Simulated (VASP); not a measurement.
# Ta (Im-3m) in VASP: a series of runs

Ta is run at these levels: PBEsol; tasks: single point.

Program: VASP 6.6.1. These are calculated values, not measurements. Logs are shortened: lines on timing, memory, paths and dates and some standing lists are left out, and cuts for length are marked.

### Step 1. The cell of the first run

The structure is cubic, space group Im-3m (No. 229). The conventional cell has a = 3.144 Å, b = 3.144 Å, c = 3.144 Å, α = 90.00°, β = 90.00°, γ = 90.00°. Ta (site symmetry m-3m) has 14 Ta at 2.72 to 3.14 Å within 3.6 Å.

### Step 2. Single point, PBEsol (15.54 Å³/atom)

INCAR reads:

```
SYSTEM = Ta
PREC     = Accurate       ! precision mode
ENCUT    = 500            ! plane-wave cutoff, eV
EDIFF    = 1E-6           ! SCF threshold, eV
ISMEAR   = -1             ! smearing method
SIGMA    = 0.05           ! smearing width, eV
LREAL    = .FALSE.        ! projectors in reciprocal space
LASPH    = .TRUE.         ! aspherical terms in the spheres
NELM     = 120            ! most SCF steps
ALGO     = Normal         ! electronic algorithm
ISIF     = 2              ! what is computed and relaxed
LWAVE    = .FALSE.        ! write WAVECAR
LCHARG   = .FALSE.        ! write CHGCAR
GGA      = PS             ! functional
NBANDS   = 12             ! bands
GGA_COMPAT= .FALSE.
```

KPOINTS reads:

```
regular mesh
0
G
  18 18 18
  0 0 0
```

POSCAR reads:

```
Ta
1.0
   -1.5719147394      1.5719147394      1.5719147394
    1.5719147394     -1.5719147394      1.5719147394
    1.5719147394      1.5719147394     -1.5719147394
Ta
1
Direct
    0.0000000000      0.0000000000      0.0000000000
```

Potentials or basis: VASP PAW PBE potentials, release 64 (Ta_pv).

On the command line:

```console
$ cat potpaw_PBE.64/Ta_pv/POTCAR > POTCAR
$ mpirun -np 1 vasp_std > vasp.out
```

OUTCAR:

```text
SYSTEM = Ta
   PREC = Accurate
   ENCUT = 500
   EDIFF = 1E-6
   ISMEAR = -1
   LREAL = .FALSE.
   LASPH = .TRUE.
   NELM = 120
   ISIF = 2
   GGA = PS

 ion  position               nearest neighbor table
   1  0.000  0.000  0.000-

  LATTYP: Found a body centered cubic cell.
 ALAT       =     3.1438294788

  Lattice vectors:

 A1 = (  -1.5719147394,   1.5719147394,   1.5719147394)
 A2 = (   1.5719147394,  -1.5719147394,   1.5719147394)
 A3 = (   1.5719147394,   1.5719147394,  -1.5719147394)

Analysis of symmetry for initial positions (statically):
=====================================================================
 Subroutine PRICEL returns:
 Original cell was already a primitive cell.

 Routine SETGRP: Setting up the symmetry group for a
 body centered cubic supercell.

 Subroutine GETGRP returns: Found 48 space group operations
 (whereof 48 operations were pure point group operations)
 out of a pool of 48 trial point group operations.

The static configuration has the point symmetry O_h .

Analysis of symmetry for dynamics (positions and initial velocities):
=====================================================================
 Subroutine PRICEL returns:
 Original cell was already a primitive cell.

 Routine SETGRP: Setting up the symmetry group for a
 body centered cubic supercell.

 Subroutine GETGRP returns: Found 48 space group operations
 (whereof 48 operations were pure point group operations)
 out of a pool of 48 trial point group operations.

The dynamic configuration has the point symmetry O_h .

 Subroutine INISYM returns: Found 48 space group operations
 (whereof 48 operations are pure point group operations),
 and found     1 'primitive' translations

----------------------------------------------------------------------------------------

                                     Primitive cell

  volume of cell :      15.5363

  direct lattice vectors                    reciprocal lattice vectors
    -1.571914739  1.571914739  1.571914739     0.000000000  0.318083410  0.318083410
     1.571914739 -1.571914739  1.571914739     0.318083410  0.000000000  0.318083410
     1.571914739  1.571914739 -1.571914739     0.318083410  0.318083410  0.000000000

  length of vectors
     2.722636194  2.722636194  2.722636194     0.449837872  0.449837872  0.449837872

  position of ions in fractional coordinates (direct lattice)
     0.000000000  0.000000000  0.000000000

  ion indices of the primitive-cell ions
   primitive index   ion index
                 1           1

----------------------------------------------------------------------------------------

 KPOINTS: regular mesh

Automatic generation of k-mesh.
 Grid dimensions read from file:
 generate k-points for:   18   18   18

 Generating k-lattice:

  Cartesian coordinates                     Fractional coordinates (reciprocal lattice)
     0.000000000  0.017671301  0.017671301     0.055555556  0.000000000  0.000000000
     0.017671301  0.000000000  0.017671301     0.000000000  0.055555556  0.000000000
     0.017671301  0.017671301  0.000000000     0.000000000  0.000000000  0.055555556

  Length of vectors
     0.024990993  0.024990993  0.024990993

  Shift w.r.t. Gamma in fractional coordinates (k-lattice)
     0.000000000  0.000000000  0.000000000

 Subroutine IBZKPT returns following result:
 ===========================================

 Found    195 irreducible k-points:

 Following reciprocal coordinates:
            Coordinates               Weight
  0.000000  0.000000  0.000000      1.000000
  0.055556  0.000000  0.000000     12.000000
  0.111111  0.000000  0.000000     12.000000
  0.166667  0.000000  0.000000     12.000000
  0.222222  0.000000  0.000000     12.000000
  0.277778  0.000000  0.000000     12.000000
[... 16 lines left out ...]
  0.333333  0.111111  0.000000     48.000000
  0.388889  0.111111  0.000000     48.000000
 [... further k-points ...]
   k-points           NKPTS =    195   k-points in BZ     NKDIM =    195   number of bands    NBANDS=     12
   number of dos      NEDOS =    301   number of ions     NIONS =      1
   total plane-waves  NPLWV =   8000
   dimension x,y,z NGX =    20 NGY =   20 NGZ =   20
   dimension x,y,z NGXF=    40 NGYF=   40 NGZF=   40
   ions per type =               1
   NGX,Y,Z   is equivalent  to a cutoff of  12.21, 12.21, 12.21 a.u.
   NGXF,Y,Z  is equivalent  to a cutoff of  24.42, 24.42, 24.42 a.u.
 SYSTEM =  Ta
   PREC   = accura    normal or accurate (medium, high low for compatibility)
   ISTART =      0    job   : 0-new  1-cont  2-samecut
   ICHARG =      2    charge: 1-file 2-atom 10-const
   ISPIN  =      1    spin polarized calculation?
   LNONCOLLINEAR =      F non collinear calculations
   LSORBIT =      F    spin-orbit coupling
   LASPH  =      T    aspherical Exc in radial PAW
   ENCUT  =  500.0 eV  36.75 Ry    6.06 a.u.   4.96  4.96  4.96*2*pi/ulx,y,z
   NELM   =    120;   NELMIN=  2; NELMDL= -5     # of ELM steps
   EDIFF  = 0.1E-05   stopping-criterion for ELM
   LREAL  =      F    real-space projection
   EDIFFG = 0.1E-04   stopping-criterion for IOM
   NSW    =      0    number of steps for IOM
   IBRION =     -1    ionic relax: 0-MD 1-quasi-New 2-CG
   NFREE  =      0    steps in history (QN), initial steepest desc. (CG)
   ISIF   =      2    stress and relaxation
   ISYM   =      2    0-nonsym 1-usesym 2-fastsym
   POTIM  = 0.5000    time-step for ionic-motion
   TEBEG  =    0.0;   TEEND  =   0.0 temperature during run
   PSTRESS=    0.0 pullay stress
   NELECT =      11.0000    total number of electrons
   NUPDOWN=      -1.0000    fix difference up-down
   EMIN   =  10.00;   EMAX   =-10.00  energy-range for DOS
   EFERMI =   0.00;   METHOD = LEGACY
   ISMEAR =    -1;   SIGMA  =   0.05  broadening in eV -4-tet -1-fermi 0-gaus
   EFERMI_NEDOS =   21; number of points for ismear=-14 and -15
   IALGO  =     38    algorithm
   IMIX   =      4    mixing-type and parameters
     AMIX     =   0.40;   BMIX     =  1.00
     AMIX_MAG =   1.60;   BMIX_MAG =  1.00
  volume/ion in A,a.u.               =      15.54       104.84
  Fermi-wavevector in a.u.,A,eV,Ry     =   1.459117  2.757331 28.967103  2.129022
  Thomas-Fermi vector in A             =   2.575722
   LORBIT       =      0    0 simple, 1 ext, 2 COOP (PROOUT), +10 PAW based schemes
   GGA     = PS    functional components
   LHFCALC =     F    Hartree Fock is set to
   AEXX    =    0.0000 exact exchange contribution
   IVDW    =     0    specifies the selected vdW correction
   LEPSILON=     F    determine dielectric tensor
   LRPA    =     F    only Hartree local field effects (RPA)
 non-spin polarized calculation
  energy-cutoff  :      500.00
  volume of cell :       15.54
 maximum number of plane-waves:       410
   NGX =  9   NGY =  9   NGZ =  9

 number of electron      11.0000003 magnetization

 Free energy of the ion-electron system (eV)
  ---------------------------------------------------
  ext. energy  EPLUGINS =         0.00000000
  ---------------------------------------------------
  free energy    TOTEN  =       -12.34863986 eV

  energy without entropy =      -12.33871085  energy(sigma->0) =      -12.34367535

 E-fermi :   6.5542     XC(G=0): -13.5046

 val. band max:        6.5529375592   @ k =  -0.1667   0.1667   0.0556
 cond. band min:       6.5563354209   @ k =  -0.3333   0.3889   0.0556
 fundamental gap:      0.0033978618
 Fermi energy:         6.5541522153

 k-point     1 :       0.0000    0.0000    0.0000
  band No.  band energies     occupation
      1     -25.8463      2.00000
      2     -25.8463      2.00000
      3     -25.8463      2.00000
      4      -1.8881      2.00000
      5       7.2648      0.00000
      6       7.2648      0.00000
      7       7.2648      0.00000
      8      11.0890      0.00000
      9      11.0890      0.00000
     10      21.7398      0.00000
     11      22.3240      0.00000
     12      22.3240      0.00000

 k-point     2 :       0.0556    0.0000    0.0000
  band No.  band energies     occupation
      1     -25.9109      2.00000
      2     -25.8652      2.00000
      3     -25.8469      2.00000
      4      -1.7194      2.00000
      5       7.1524      0.00001
      6       7.2344      0.00000
      7       7.4299      0.00000
      8      10.8939      0.00000
      9      11.0865      0.00000
     10      21.7396      0.00000
     11      22.4841      0.00000
     12      22.6104      0.00000

 k-point     3 :       0.1111    0.0000    0.0000
  band No.  band energies     occupation
      1     -26.0937      2.00000
      2     -25.9193      2.00000
      3     -25.8487      2.00000
      4      -1.2365      2.00000
      5       6.8447      0.00597
      6       7.1045      0.00003
      7       7.9196      0.00000
      8      10.5009      0.00000
      9      11.0906      0.00000
     10      21.7391      0.00000
     11      22.9027      0.00000
     12      23.4383      0.00000
[... 286 lines left out ...]
 k-point    23 :       0.3333    0.1111    0.0000
  band No.  band energies     occupation
      1     -27.4958      2.00000
      2     -26.4372      2.00000
      3     -25.9468      2.00000
      4       2.0235      2.00000
      5       4.8547      2.00000
      6       6.9883      0.00034
      7      10.8079      0.00000
      8      12.2554      0.00000
      9      14.7909      0.00000
     10      20.7323      0.00000
     11      21.6836      0.00000
     12      22.2741      0.00000

 k-point    24 :       0.3889    0.1111    0.0000
  band No.  band energies     occupation
      1     -27.6211      2.00000
      2     -26.4988      2.00000
      3     -25.9500      2.00000
      4       1.9781      2.00000
      5       4.6976      2.00000
      6       7.7632      0.00000
      7      10.9055      0.00000
      8      12.5161      0.00000
      9      16.0211      0.00000
     10      20.1397      0.00000
     11      20.8986      0.00000
     12      21.8012      0.00000

 [... further k-points ...]

------------------------ aborting loop because EDIFF is reached ----------------------------------------

  FORCE on cell =-STRESS in cart. coord.  units (eV):
  Direction    XX          YY          ZZ          XY          YZ          ZX
  --------------------------------------------------------------------------------------
  -------------------------------------------------------------------------------------
  Total        3.3554363      3.3554363      3.3554363     -0.0000000     -0.0000000     -0.0000000
  in kB      346.0291056    346.0291056    346.0291056     -0.0000000     -0.0000000     -0.0000000
  external PRESSURE =     346.0291056 kB  Pullay stress =       0.0000000 kB

 VOLUME and BASIS-vectors are now :
 -----------------------------------------------------------------------------
  energy-cutoff  :      500.00
  volume of cell :       15.54
      direct lattice vectors                 reciprocal lattice vectors
    -1.571914739  1.571914739  1.571914739     0.000000000  0.318083410  0.318083410
     1.571914739 -1.571914739  1.571914739     0.318083410  0.000000000  0.318083410
     1.571914739  1.571914739 -1.571914739     0.318083410  0.318083410  0.000000000

 POSITION                                       TOTAL-FORCE (eV/Angst)
 -----------------------------------------------------------------------------------
      0.00000      0.00000      0.00000        -0.000000      0.000000      0.000000
 -----------------------------------------------------------------------------------
    total drift:                                0.000000      0.000000      0.000000

  FREE ENERGIE OF THE ION-ELECTRON SYSTEM (eV)
  ---------------------------------------------------
  free  energy   TOTEN  =       -12.3486398562 eV

  energy  without entropy=      -12.3387108518  energy(sigma->0) =      -12.34367535
```

It took 27 s on 1 thread of Intel Xeon 8481C, shared host; peak memory 0.15 GiB.

What came out:

```
Free energy            : -12.3486 eV
Pressure               : 34.6 GPa
Band gap on the k mesh : zero (an odd number of electrons rules out a gap without spin polarisation)
```

Caveat: the cell stands under pressure; the PAW data sets were made with another functional, which shifts forces and pressure a little; spin-orbit coupling is left out, which moves the levels of the heavy elements.

(Continued in part 2 of 2.)
